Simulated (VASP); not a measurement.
# Rb2Si in VASP: relaxation of cell and atoms with PBE

Aim: the relaxation of cell and atoms of Rb2Si with PBE.

Everything below comes from runs of VASP 6.6.1. Logs are shortened: lines on timing, memory, paths and dates and some standing lists are left out, and cuts for length are marked.

## 1. The cell of the first run

The typed cell holds 6 atoms: a = 9.239 Å, b = 9.239 Å, c = 3.763 Å, α = 90.00°, β = 90.00°, γ = 90.00°.

The cell was generated, and may not be a known phase.

## 2. Relaxation of cell and atoms, PBE

The input, INCAR:

```
PREC = Accurate
ENCUT = 500
EDIFF = 1E-7
ISMEAR = 0
SIGMA = 0.1
LREAL = F
LASPH = T
NELM = 120
ALGO = Normal
ISIF = 3
LWAVE = F
LCHARG = F
GGA = PE
IBRION = 2
NSW = 100
EDIFFG = -0.01
GGA_COMPAT = F
NELMIN = 4
```

The input, KPOINTS:

```
Automatic mesh
0
Gamma
  4 4 10
```

The input, POSCAR:

```
Rb2Si
1.0
    9.2394595234      0.0000000000      0.0000000000
    0.0000000000      9.2394595234      0.0000000000
    0.0000000000      0.0000000000      3.7632984023
Rb Si
4 2
Direct
    0.2303724299      0.2303724299      0.9434266266
    0.7696275701      0.7696275701      0.9434266266
    0.7303724299      0.2696275701      0.4434266266
    0.2696275701      0.7303724299      0.4434266266
    0.0000000000      0.0000000000      0.4434698280
    0.5000000000      0.5000000000      0.9434698280
```

Potentials or basis: VASP PAW PBE potentials, release 64 (Rb_sv, Si).

Run with:

```
$ cat potpaw_PBE.64/Rb_sv/POTCAR potpaw_PBE.64/Si/POTCAR > POTCAR
$ mpirun -np 1 vasp_std > vasp.out
```

OUTCAR:

```text
PREC = Accurate
   ENCUT = 500
   EDIFF = 1E-7
   ISMEAR = 0
   LREAL = F
   LASPH = T
   NELM = 120
   ISIF = 3
   GGA = PE
   IBRION = 2
   NSW = 100
   EDIFFG = -0.01
   NELMIN = 4

 ion  position               nearest neighbor table
   1  0.230  0.230  0.943-   6 3.52   5 3.55   5 3.55   3 5.00   4 5.00   3 5.00   4 5.00   4 5.00
                             4 5.00   3 5.00   3 5.00
   2  0.770  0.770  0.943-   6 3.52   5 3.55   5 3.55   3 5.00   4 5.00   3 5.00   4 5.00   3 5.00
                             3 5.00   4 5.00   4 5.00
   3  0.730  0.270  0.443-   5 3.52   6 3.55   6 3.55   1 5.00   2 5.00   1 5.00   2 5.00   2 5.00
                             2 5.00   1 5.00   1 5.00
   4  0.270  0.730  0.443-   5 3.52   6 3.55   6 3.55   1 5.00   2 5.00   1 5.00   2 5.00   1 5.00
                             1 5.00   2 5.00   2 5.00
   5  0.000  0.000  0.443-   3 3.52   4 3.52   1 3.55   2 3.55   1 3.55   2 3.55
   6  0.500  0.500  0.943-   1 3.52   2 3.52   3 3.55   4 3.55   3 3.55   4 3.55

  LATTYP: Found a simple tetragonal cell.
 ALAT       =     9.2394595234
 C/A-ratio  =     0.4073072015

  Lattice vectors:

 A1 = (   9.2394595234,   0.0000000000,   0.0000000000)
 A2 = (   0.0000000000,   9.2394595234,   0.0000000000)
 A3 = (   0.0000000000,   0.0000000000,   3.7632984023)

Analysis of symmetry for initial positions (statically):
=====================================================================
 Subroutine PRICEL returns:
 Original cell was already a primitive cell.

 Routine SETGRP: Setting up the symmetry group for a
 simple tetragonal supercell.

 Subroutine GETGRP returns: Found  8 space group operations
 (whereof  4 operations were pure point group operations)
 out of a pool of 16 trial point group operations.

The static configuration has the point symmetry C_2v.
 The point group associated with its full space group is C_4v.

Analysis of symmetry for dynamics (positions and initial velocities):
=====================================================================
 Subroutine PRICEL returns:
 Original cell was already a primitive cell.

 Routine SETGRP: Setting up the symmetry group for a
 simple tetragonal supercell.

 Subroutine GETGRP returns: Found  8 space group operations
 (whereof  4 operations were pure point group operations)
 out of a pool of 16 trial point group operations.

The dynamic configuration has the point symmetry C_2v.
 The point group associated with its full space group is C_4v.

 Subroutine INISYM returns: Found  8 space group operations
 (whereof  4 operations are pure point group operations),
 and found     1 'primitive' translations

----------------------------------------------------------------------------------------

                                     Primitive cell

  volume of cell :     321.2638

  direct lattice vectors                    reciprocal lattice vectors
     9.239459523  0.000000000  0.000000000     0.108231439  0.000000000  0.000000000
     0.000000000  9.239459523  0.000000000     0.000000000  0.108231439  0.000000000
     0.000000000  0.000000000  3.763298402     0.000000000  0.000000000  0.265724344

  length of vectors
     9.239459523  9.239459523  3.763298402     0.108231439  0.108231439  0.265724344

  position of ions in fractional coordinates (direct lattice)
     0.230372430  0.230372430  0.943426627
     0.769627570  0.769627570  0.943426627
     0.730372430  0.269627570  0.443426627
     0.269627570  0.730372430  0.443426627
     0.000000000  0.000000000  0.443469828
     0.500000000  0.500000000  0.943469828

  ion indices of the primitive-cell ions
   primitive index   ion index
                 1           1
                 2           2
                 3           3
                 4           4
                 5           5
                 6           6

----------------------------------------------------------------------------------------

 KPOINTS: Automatic mesh

Automatic generation of k-mesh.
 Grid dimensions read from file:
 generate k-points for:    4    4   10

 Generating k-lattice:

  Cartesian coordinates                     Fractional coordinates (reciprocal lattice)
     0.027057860  0.000000000  0.000000000     0.250000000  0.000000000  0.000000000
     0.000000000  0.027057860  0.000000000     0.000000000  0.250000000  0.000000000
     0.000000000  0.000000000  0.026572434     0.000000000  0.000000000  0.100000000

  Length of vectors
     0.027057860  0.027057860  0.026572434

  Shift w.r.t. Gamma in fractional coordinates (k-lattice)
     0.000000000  0.000000000  0.000000000

 Subroutine IBZKPT returns following result:
 ===========================================

 Found     36 irreducible k-points:

 Following reciprocal coordinates:
            Coordinates               Weight
  0.000000  0.000000  0.000000      1.000000
  0.250000  0.000000  0.000000      4.000000
  0.500000  0.000000  0.000000      2.000000
  0.250000  0.250000  0.000000      4.000000
  0.500000  0.250000  0.000000      4.000000
  0.500000  0.500000  0.000000      1.000000
[... 16 lines left out ...]
  0.500000  0.250000  0.300000      8.000000
  0.500000  0.500000  0.300000      2.000000
 [... further k-points ...]
   k-points           NKPTS =     36   k-points in BZ     NKDIM =     36   number of bands    NBANDS=     26
   number of dos      NEDOS =    301   number of ions     NIONS =      6
   total plane-waves  NPLWV = 137200
   dimension x,y,z NGX =    70 NGY =   70 NGZ =   28
   dimension x,y,z NGXF=   140 NGYF=  140 NGZF=   56
   ions per type =               4   2
   NGX,Y,Z   is equivalent  to a cutoff of  12.60, 12.60, 12.37 a.u.
   NGXF,Y,Z  is equivalent  to a cutoff of  25.19, 25.19, 24.74 a.u.
 SYSTEM =  unknown system
   PREC   = accura    normal or accurate (medium, high low for compatibility)
   ISTART =      0    job   : 0-new  1-cont  2-samecut
   ICHARG =      2    charge: 1-file 2-atom 10-const
   ISPIN  =      1    spin polarized calculation?
   LNONCOLLINEAR =      F non collinear calculations
   LSORBIT =      F    spin-orbit coupling
   LASPH  =      T    aspherical Exc in radial PAW
   ENCUT  =  500.0 eV  36.75 Ry    6.06 a.u.  16.85 16.85  6.86*2*pi/ulx,y,z
   NELM   =    120;   NELMIN=  4; NELMDL= -5     # of ELM steps
   EDIFF  = 0.1E-06   stopping-criterion for ELM
   LREAL  =      F    real-space projection
   EDIFFG = -.1E-01   stopping-criterion for IOM
   NSW    =    100    number of steps for IOM
   IBRION =      2    ionic relax: 0-MD 1-quasi-New 2-CG
   NFREE  =      1    steps in history (QN), initial steepest desc. (CG)
   ISIF   =      3    stress and relaxation
   ISYM   =      2    0-nonsym 1-usesym 2-fastsym
   POTIM  = 0.5000    time-step for ionic-motion
   TEBEG  =    0.0;   TEEND  =   0.0 temperature during run
   PSTRESS=    0.0 pullay stress
   NELECT =      44.0000    total number of electrons
   NUPDOWN=      -1.0000    fix difference up-down
   EMIN   =  10.00;   EMAX   =-10.00  energy-range for DOS
   EFERMI =   0.00;   METHOD = LEGACY
   ISMEAR =     0;   SIGMA  =   0.10  broadening in eV -4-tet -1-fermi 0-gaus
   EFERMI_NEDOS =   21; number of points for ismear=-14 and -15
   IALGO  =     38    algorithm
   IMIX   =      4    mixing-type and parameters
     AMIX     =   0.40;   BMIX     =  1.00
     AMIX_MAG =   1.60;   BMIX_MAG =  1.00
  volume/ion in A,a.u.               =      53.54       361.33
  Fermi-wavevector in a.u.,A,eV,Ry     =   0.843863  1.594669  9.688767  0.712104
  Thomas-Fermi vector in A             =   1.958799
   LORBIT       =      0    0 simple, 1 ext, 2 COOP (PROOUT), +10 PAW based schemes
   GGA     = PE    functional components
   LHFCALC =     F    Hartree Fock is set to
   AEXX    =    0.0000 exact exchange contribution
   IVDW    =     0    specifies the selected vdW correction
   LEPSILON=     F    determine dielectric tensor
   LRPA    =     F    only Hartree local field effects (RPA)
 conjugate gradient relaxation of ions
 non-spin polarized calculation
 Gauss-broadening in eV      SIGMA  =   0.10
  energy-cutoff  :      500.00
  volume of cell :      321.26
 maximum number of plane-waves:      8214
 NGX is ok and might be reduce to    70

--------------------------------------- Ionic step        1  -------------------------------------------

 number of electron      44.0000000 magnetization

 Free energy of the ion-electron system (eV)
  ---------------------------------------------------
  ext. energy  EPLUGINS =         0.00000000
  ---------------------------------------------------
  free energy    TOTEN  =       -11.25106223 eV

  energy without entropy =      -11.20373886  energy(sigma->0) =      -11.22740055

------------------------ aborting loop because EDIFF is reached ----------------------------------------

  FORCE on cell =-STRESS in cart. coord.  units (eV):
  Direction    XX          YY          ZZ          XY          YZ          ZX
  --------------------------------------------------------------------------------------
  -------------------------------------------------------------------------------------
  Total       -0.2083524     -0.2083524      0.4074494     -0.0000000      0.0000000      0.0000000
  in kB       -1.0390757     -1.0390757      2.0319942     -0.0000000      0.0000000      0.0000000
  external PRESSURE =      -0.0153858 kB  Pullay stress =       0.0000000 kB
[... 305 lines left out ...]
  energy  without entropy=      -11.2087241040  energy(sigma->0) =      -11.23352398

--------------------------------------- Ionic step        9  -------------------------------------------

 number of electron      43.9999999 magnetization

 Free energy of the ion-electron system (eV)
  ---------------------------------------------------
  ext. energy  EPLUGINS =         0.00000000
  ---------------------------------------------------
  free energy    TOTEN  =       -11.25890602 eV

  energy without entropy =      -11.20883639  energy(sigma->0) =      -11.23387121

 E-fermi :   0.5941     XC(G=0):  -6.4127

 val. band max:        0.5882100625   @ k =   0.2500   0.0000   0.3000
 cond. band min:       0.5955400962   @ k =   0.0000   0.0000   0.2000
 fundamental gap:      0.0073300337
 Fermi energy:         0.5941369349

 k-point     1 :       0.0000    0.0000    0.0000
  band No.  band energies     occupation
      1     -27.3452      2.00000
      2     -27.3417      2.00000
      3     -27.3417      2.00000
      4     -27.3385      2.00000
      5     -11.6074      2.00000
      6     -11.5616      2.00000
[... 685 lines left out ...]
     25       2.2172      0.00000
     26       2.2172      0.00000

 [... further k-points ...]
[... 5 lines left out ...]
  --------------------------------------------------------------------------------------
  -------------------------------------------------------------------------------------
  Total       -0.0087070     -0.0087070      0.0039037     -0.0000000      0.0000000      0.0000000
  in kB       -0.0428232     -0.0428232      0.0191991     -0.0000000      0.0000000      0.0000000
  external PRESSURE =      -0.0221491 kB  Pullay stress =       0.0000000 kB
[... 21 lines left out ...]
  FREE ENERGIE OF THE ION-ELECTRON SYSTEM (eV)
  ---------------------------------------------------
  free  energy   TOTEN  =       -11.2589060199 eV

  energy  without entropy=      -11.2088363931  energy(sigma->0) =      -11.23387121

 reached required accuracy - stopping structural energy minimisation
```

Run time: 38 min. Hardware: 1 thread of Oxide Virtual Turin-like, shared host; peak memory 0.5 GiB.

What came out:

| Item | Value |
| --- | --- |
| Free energy | -11.2589 eV |
| Relaxed volume | 54.29 Å³/atom |
| Relaxed cell | a = 9.164 Å, b = 9.164 Å, c = 3.879 Å, α = 90.00°, β = 90.00°, γ = 90.00° |
| Space group after relaxing (to 0.1 Å) | P4_2/mnm (No. 136) |
| Energy gained by relaxing | 1.3 meV/atom |
| Ionic steps | 9 |
| Pressure after relaxing | 0.0 GPa |
| Largest force after relaxing | 0.007 eV/Å |
| Band gap on the k mesh | zero (bands 22 and 23 overlap by 0.20 eV) |

Forces on the atoms (eV/Å):
```
Rb  -0.005 -0.005  0.000
Rb   0.005  0.005  0.000
Rb  -0.005  0.005  0.000
Rb   0.005 -0.005  0.000
Si   0.000  0.000  0.000
Si   0.000  0.000  0.000
```

Step by step:
```
step  energy change (eV)  largest force (eV/Å)  pressure (GPa)  volume (Å³)
   1              0.0000                0.0000            0.00       321.26
   2             -0.0018                0.0033            0.01       321.24
   3             -0.0052                0.0139            0.06       321.13
   4             -0.0028                0.0377            0.15       320.77
   5             -0.0057                0.0209            0.08       321.03
   6             -0.0067                0.0244            0.03       323.57
   7             -0.0069                0.0267           -0.01       325.26
   8             -0.0073                0.0219           -0.01       325.39
   9             -0.0078                0.0074            0.00       325.76
```

Final structure:
```
CELL_PARAMETERS angstrom
9.16445 0.00000 0.00000
0.00000 9.16445 0.00000
0.00000 0.00000 3.87872
ATOMIC_POSITIONS crystal
Rb 0.22909 0.22909 0.94343
Rb 0.77091 0.77091 0.94343
Rb 0.72909 0.27091 0.44343
Rb 0.27091 0.72909 0.44343
Si 0.00000 0.00000 0.44346
Si 0.50000 0.50000 0.94346
```
